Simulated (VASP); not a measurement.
# Si (P6_3/mmc) in VASP: single point with HSE06

Aim: the single point of Si with HSE06.

All numbers are computed with VASP 6.6.1; they aren't measurements. Logs are shortened: lines on timing, memory, paths and dates and some standing lists are left out, and cuts for length are marked.

## Step 1: The cell of the first run

Symmetry: P6_3/mmc, No. 194, hexagonal system. Conventional cell: a = 3.832 Å, b = 3.832 Å, c = 6.341 Å, α = 90.00°, β = 90.00°, γ = 120.00°. Within 3.1 Å of Si (site symmetry 3m) lie 4 Si at 2.35 to 2.37 Å.

This isn't the form of Si at room conditions, which is diamond.

## Step 2: Single point, HSE06

File POSCAR:

```
Si
1.0
    3.8321168108      0.0000000000      0.0000000000
   -1.9160584054      3.3187105084      0.0000000000
    0.0000000000      0.0000000000      6.3412386841
Si
4
Direct
    0.3333333333      0.6666666667      0.0630612447
    0.6666666667      0.3333333333      0.5630612447
    0.3333333333      0.6666666667      0.4369387553
    0.6666666667      0.3333333333      0.9369387553
```

File INCAR.step1:

```
SYSTEM = Si
  PREC = Accurate
  ENCUT = 520
  EDIFF = 1E-5
  ISMEAR = 0
  SIGMA = 0.01
  LREAL = .FALSE.
  LASPH = .TRUE.
  NELM = 80
  ALGO = Normal
  ISIF = 2
  LWAVE = .TRUE.
  LCHARG = .FALSE.
  NBANDS = 16
  GGA = PE
```

File INCAR.step2:

```
SYSTEM = Si
  PREC = Accurate
  ENCUT = 520
  EDIFF = 1E-6
  ISMEAR = 0
  SIGMA = 0.01
  LREAL = .FALSE.
  LASPH = .TRUE.
  NELM = 80
  ALGO = Normal
  ISIF = 2
  LWAVE = .FALSE.
  LCHARG = .FALSE.
  GGA = PE
  LHFCALC = .TRUE.
  HFSCREEN = 0.2079
  PRECFOCK = Normal
  NBANDS = 16
  ISTART = 1
```

File KPOINTS:

```
regular mesh
0
G
  6 6 4
  0 0 0
```

Potentials or basis: VASP PAW PBE potentials, release 64 (Si).

The run is started by

```console
$ cat potpaw_PBE.64/Si/POTCAR > POTCAR
$ cp INCAR.step1 INCAR
$ mpirun -np 1 vasp_std > vasp.out
$ cp INCAR.step2 INCAR
$ mpirun -np 1 vasp_std > vasp.out
```

OUTCAR:

```text
SYSTEM = Si
   PREC = Accurate
   ENCUT = 520
   EDIFF = 1E-6
   ISMEAR = 0
   LREAL = .FALSE.
   LASPH = .TRUE.
   NELM = 80
   ISIF = 2
   GGA = PE
   LHFCALC = .TRUE.
   HFSCREEN = 0.2079
   PRECFOCK = Normal
   ISTART = 1

 ion  position               nearest neighbor table
   1  0.333  0.667  0.063-   4 2.35   4 2.35   4 2.35   3 2.37
   2  0.667  0.333  0.563-   3 2.35   3 2.35   3 2.35   4 2.37
   3  0.333  0.667  0.437-   2 2.35   2 2.35   2 2.35   1 2.37
   4  0.667  0.333  0.937-   1 2.35   1 2.35   1 2.35   2 2.37

  LATTYP: Found a hexagonal cell.
 ALAT       =     3.8321168108
 C/A-ratio  =     1.6547613231

  Lattice vectors:

 A1 = (   3.8321168108,   0.0000000000,   0.0000000000)
 A2 = (  -1.9160584054,   3.3187105084,   0.0000000000)
 A3 = (   0.0000000000,   0.0000000000,   6.3412386841)

Analysis of symmetry for initial positions (statically):
=====================================================================
 Subroutine PRICEL returns:
 Original cell was already a primitive cell.

 Routine SETGRP: Setting up the symmetry group for a
 hexagonal supercell.

 Subroutine GETGRP returns: Found 24 space group operations
 (whereof 12 operations were pure point group operations)
 out of a pool of 24 trial point group operations.

The static configuration has the point symmetry D_3d.
 The point group associated with its full space group is D_6h.

Analysis of symmetry for dynamics (positions and initial velocities):
=====================================================================
 Subroutine PRICEL returns:
 Original cell was already a primitive cell.

 Routine SETGRP: Setting up the symmetry group for a
 hexagonal supercell.

 Subroutine GETGRP returns: Found 24 space group operations
 (whereof 12 operations were pure point group operations)
 out of a pool of 24 trial point group operations.

The dynamic configuration has the point symmetry D_3d.
 The point group associated with its full space group is D_6h.

 Subroutine INISYM returns: Found 24 space group operations
 (whereof 12 operations are pure point group operations),
 and found     1 'primitive' translations

----------------------------------------------------------------------------------------

                                     Primitive cell

  volume of cell :      80.6459

  direct lattice vectors                    reciprocal lattice vectors
     3.832116811  0.000000000  0.000000000     0.260952379  0.150660927  0.000000000
    -1.916058405  3.318710508  0.000000000     0.000000000  0.301321853  0.000000000
     0.000000000  0.000000000  6.341238684     0.000000000  0.000000000  0.157697896

  length of vectors
     3.832116811  3.832116811  6.341238684     0.301321853  0.301321853  0.157697896

  position of ions in fractional coordinates (direct lattice)
     0.333333333  0.666666667  0.063061245
     0.666666667  0.333333333  0.563061245
     0.333333333  0.666666667  0.436938755
     0.666666667  0.333333333  0.936938755

  ion indices of the primitive-cell ions
   primitive index   ion index
                 1           1
                 2           2
                 3           3
                 4           4

----------------------------------------------------------------------------------------

 KPOINTS: regular mesh

Automatic generation of k-mesh.
 Grid dimensions read from file:
 generate k-points for:    6    6    4

 Generating k-lattice:

  Cartesian coordinates                     Fractional coordinates (reciprocal lattice)
     0.043492063  0.025110154  0.000000000     0.166666667  0.000000000  0.000000000
     0.000000000  0.050220309  0.000000000     0.000000000  0.166666667  0.000000000
     0.000000000  0.000000000  0.039424474     0.000000000  0.000000000  0.250000000

  Length of vectors
     0.050220309  0.050220309  0.039424474

  Shift w.r.t. Gamma in fractional coordinates (k-lattice)
     0.000000000  0.000000000  0.000000000

 Subroutine IBZKPT returns following result:
 ===========================================

 Found     21 irreducible k-points:

 Following reciprocal coordinates:
            Coordinates               Weight
  0.000000  0.000000  0.000000      1.000000
  0.166667  0.000000  0.000000      6.000000
  0.333333  0.000000  0.000000      6.000000
  0.500000  0.000000  0.000000      3.000000
  0.166667  0.166667  0.000000      6.000000
  0.333333  0.166667  0.000000     12.000000
[... 13 lines left out ...]
  0.333333  0.166667  0.500000     12.000000
  0.333333  0.333333  0.500000      2.000000
   k-points           NKPTS =     21   k-points in BZ     NKDIM =    144   number of bands    NBANDS=     16
   number of dos      NEDOS =    301   number of ions     NIONS =      4
   total plane-waves  NPLWV =  43200
   dimension x,y,z NGX =    30 NGY =   30 NGZ =   48
   dimension x,y,z NGXF=    60 NGYF=   60 NGZF=   96
   ions per type =               4
   NGX,Y,Z   is equivalent  to a cutoff of  13.01, 13.01, 12.58 a.u.
   NGXF,Y,Z  is equivalent  to a cutoff of  26.03, 26.03, 25.17 a.u.
 SYSTEM =  Si
   PREC   = accura    normal or accurate (medium, high low for compatibility)
   ISTART =      1    job   : 0-new  1-cont  2-samecut
   ICHARG =      0    charge: 1-file 2-atom 10-const
   ISPIN  =      1    spin polarized calculation?
   LNONCOLLINEAR =      F non collinear calculations
   LSORBIT =      F    spin-orbit coupling
   LASPH  =      T    aspherical Exc in radial PAW
   ENCUT  =  520.0 eV  38.22 Ry    6.18 a.u.   7.13  7.13 11.79*2*pi/ulx,y,z
   NELM   =     80;   NELMIN=  2; NELMDL=  0     # of ELM steps
   EDIFF  = 0.1E-05   stopping-criterion for ELM
   LREAL  =      F    real-space projection
   EDIFFG = 0.1E-04   stopping-criterion for IOM
   NSW    =      0    number of steps for IOM
   IBRION =     -1    ionic relax: 0-MD 1-quasi-New 2-CG
   NFREE  =      0    steps in history (QN), initial steepest desc. (CG)
   ISIF   =      2    stress and relaxation
   ISYM   =      3    0-nonsym 1-usesym 2-fastsym
   POTIM  = 0.5000    time-step for ionic-motion
   TEBEG  =    0.0;   TEEND  =   0.0 temperature during run
   PSTRESS=    0.0 pullay stress
   NELECT =      16.0000    total number of electrons
   NUPDOWN=      -1.0000    fix difference up-down
   EMIN   =  10.00;   EMAX   =-10.00  energy-range for DOS
   EFERMI =   0.00;   METHOD = LEGACY
   ISMEAR =     0;   SIGMA  =   0.01  broadening in eV -4-tet -1-fermi 0-gaus
   EFERMI_NEDOS =   21; number of points for ismear=-14 and -15
   IALGO  =     38    algorithm
   IMIX   =      1    mixing-type and parameters
     AMIX     =   0.40;   BMIX     =  1.00
     AMIX_MAG =   1.60;   BMIX_MAG =  1.00
  volume/ion in A,a.u.               =      20.16       136.06
  Fermi-wavevector in a.u.,A,eV,Ry     =   0.954818  1.804345 12.404133  0.911678
  Thomas-Fermi vector in A             =   2.083600
   LORBIT       =      0    0 simple, 1 ext, 2 COOP (PROOUT), +10 PAW based schemes
   GGA     = PE    functional components
   LHFCALC =     T    Hartree Fock is set to
   PRECFOCK=normal    Normal, Fast or Accurate (Low or Medium for compatibility)
   ENCUT4O =  -1.0   cutoff for four orbital integrals eV
   NKREDX  =     1    reduce k-point grid by
   NKREDY  =     1    reduce k-point grid by
   NKREDZ  =     1    reduce k-point grid by
   AEXX    =    0.2500 exact exchange contribution
   HFSCREEN=    0.2079 screening length (either q_TF or 0.3 A-1)
   HFSCREENC=   0.2079 screening length for correlation (either q_TF or 0.3 A-1)
   ENCUTFOCK=  -1.0 apply spherical cutoff to Coloumb kernel
   IVDW    =     0    specifies the selected vdW correction
   LEPSILON=     F    determine dielectric tensor
   LRPA    =     F    only Hartree local field effects (RPA)
 non-spin polarized calculation
 Gauss-broadening in eV      SIGMA  =   0.01
  energy-cutoff  :      520.00
  volume of cell :       80.65
 maximum number of plane-waves:      2208
 NGX is ok and might be reduce to    30

 number of electron      16.0000000 magnetization

 Free energy of the ion-electron system (eV)
  ---------------------------------------------------
  ext. energy  EPLUGINS =         0.00000000
  ---------------------------------------------------
  free energy    TOTEN  =       -25.03404407 eV

  energy without entropy =      -25.03404407  energy(sigma->0) =      -25.03404407

 E-fermi :   5.7397     XC(G=0):  -7.8220

 val. band max:        5.6863817565   @ k =   0.0000   0.0000   0.0000
 cond. band min:       6.6707345076   @ k =   0.5000   0.0000   0.0000
 fundamental gap:      0.9843527511
 Fermi energy:         5.7397331015

 k-point     1 :       0.0000    0.0000    0.0000
  band No.  band energies     occupation
      1      -7.8474      2.00000
      2      -5.3197      2.00000
      3      -2.2896      2.00000
      4       4.0274      2.00000
      5       4.0274      2.00000
      6       5.3084      2.00000
[... 8 lines left out ...]
     15      10.7262      0.00000
     16      12.5170      0.00000

 k-point     2 :       0.1667    0.0000    0.0000
  band No.  band energies     occupation
      1      -7.4911      2.00000
      2      -4.9529      2.00000
      3      -2.1260      2.00000
      4       2.0248      2.00000
      5       3.4416      2.00000
      6       3.7058      2.00000
[... 8 lines left out ...]
     15      11.9394      0.00000
     16      12.3781      0.00000

 k-point     3 :       0.3333    0.0000    0.0000
  band No.  band energies     occupation
      1      -6.4726      2.00000
      2      -3.8947      2.00000
      3      -2.4445      2.00000
      4       0.3323      2.00000
      5       0.8627      2.00000
      6       2.6459      2.00000
[... 8 lines left out ...]
     15      13.6757      0.00000
     16      13.7977      0.00000

 k-point     4 :       0.5000    0.0000    0.0000
  band No.  band energies     occupation
      1      -5.4196      2.00000
      2      -3.6590      2.00000
      3      -2.7642      2.00000
      4      -0.9144      2.00000
      5       0.5904      2.00000
      6       2.3400      2.00000
[... 8 lines left out ...]
     15      13.0383      0.00000
     16      14.7588      0.00000

 k-point     5 :       0.1667    0.1667    0.0000
  band No.  band energies     occupation
      1      -6.7978      2.00000
      2      -4.2348      2.00000
      3      -2.1388      2.00000
      4       0.7674      2.00000
      5       1.8179      2.00000
      6       2.0409      2.00000
[... 8 lines left out ...]
     15      11.5631      0.00000
     16      13.1281      0.00000

 k-point     6 :       0.3333    0.1667    0.0000
  band No.  band energies     occupation
      1      -5.5607      2.00000
      2      -3.2651      2.00000
      3      -2.9283      2.00000
      4      -0.3643      2.00000
      5       0.5712      2.00000
      6       1.2821      2.00000
[... 8 lines left out ...]
     15      13.1332      0.00000
     16      13.1792      0.00000
[... 210 lines left out ...]
 k-point    18 :       0.5000    0.0000    0.5000
  band No.  band energies     occupation
      1      -4.6472      2.00000
      2      -4.6472      2.00000
      3      -2.3396      2.00000
      4      -2.3396      2.00000
      5       3.0206      2.00000
      6       3.0206      2.00000
[... 8 lines left out ...]
     15      14.7004      0.00000
     16      14.7004      0.00000

 k-point    19 :       0.1667    0.1667    0.5000
  band No.  band energies     occupation
      1      -5.9378      2.00000
      2      -5.9378      2.00000
      3      -0.0572      2.00000
      4      -0.0572      2.00000
      5       2.6639      2.00000
      6       2.6639      2.00000
[... 8 lines left out ...]
     15      12.2091      0.00000
     16      12.2091      0.00000

 k-point    20 :       0.3333    0.1667    0.5000
  band No.  band energies     occupation
      1      -4.7615      2.00000
      2      -4.7615      2.00000
      3      -1.8848      2.00000
      4      -1.8848      2.00000
      5       1.7878      2.00000
      6       1.7878      2.00000
[... 8 lines left out ...]
     15      13.4832      0.00000
     16      13.4832      0.00000

 k-point    21 :       0.3333    0.3333    0.5000
  band No.  band energies     occupation
      1      -4.0186      2.00000
      2      -4.0186      2.00000
      3      -2.5202      2.00000
      4      -2.5202      2.00000
      5       0.8095      2.00000
      6       0.8095      2.00000
[... 8 lines left out ...]
     15      12.8726      0.00000
     16      12.8726      0.00000

------------------------ aborting loop because EDIFF is reached ----------------------------------------

  FORCE on cell =-STRESS in cart. coord.  units (eV):
  Direction    XX          YY          ZZ          XY          YZ          ZX
  --------------------------------------------------------------------------------------
  -------------------------------------------------------------------------------------
  Total       -0.2046976     -0.2046976     -0.4061660      0.0000000      0.0000000      0.0000000
  in kB       -4.0666905     -4.0666905     -8.0692264      0.0000000      0.0000000      0.0000000
  external PRESSURE =      -5.4008691 kB  Pullay stress =       0.0000000 kB

 VOLUME and BASIS-vectors are now :
 -----------------------------------------------------------------------------
  energy-cutoff  :      520.00
  volume of cell :       80.65
      direct lattice vectors                 reciprocal lattice vectors
     3.832116811  0.000000000  0.000000000     0.260952379  0.150660927  0.000000000
    -1.916058405  3.318710508  0.000000000     0.000000000  0.301321853  0.000000000
     0.000000000  0.000000000  6.341238684     0.000000000  0.000000000  0.157697896

 POSITION                                       TOTAL-FORCE (eV/Angst)
 -----------------------------------------------------------------------------------
     -0.00000      2.21247      0.39989         0.000000     -0.000000     -0.020407
      1.91606      1.10624      3.57051         0.000000      0.000000     -0.020407
     -0.00000      2.21247      2.77073        -0.000000     -0.000000      0.020407
      1.91606      1.10624      5.94135        -0.000000      0.000000      0.020407
 -----------------------------------------------------------------------------------
    total drift:                               -0.000000     -0.000000      0.000000

  FREE ENERGIE OF THE ION-ELECTRON SYSTEM (eV)
  ---------------------------------------------------
  free  energy   TOTEN  =       -25.0340440711 eV

  energy  without entropy=      -25.0340440711  energy(sigma->0) =      -25.03404407
```

Wall time 44 min (1 thread of Oxide Virtual Turin-like, shared host); peak memory 0.29 GiB.

Results:

* Free energy: -25.0340 eV
* Pressure: -0.5 GPa
* Largest force: 0.020 eV/Å
* Band gap on the k mesh: 0.98 eV (least direct gap 1.71 eV)

Forces in eV/Å, atoms in the order of the input:
```
Si   0.000  0.000 -0.020
Si   0.000  0.000 -0.020
Si   0.000  0.000  0.020
Si   0.000  0.000  0.020
```

Stress tensor (GPa, compression positive):
```
-0.41  0.00  0.00
 0.00 -0.41  0.00
 0.00  0.00 -0.81
```

Caveat: the PAW data sets were made with another functional, which shifts forces and pressure a little.
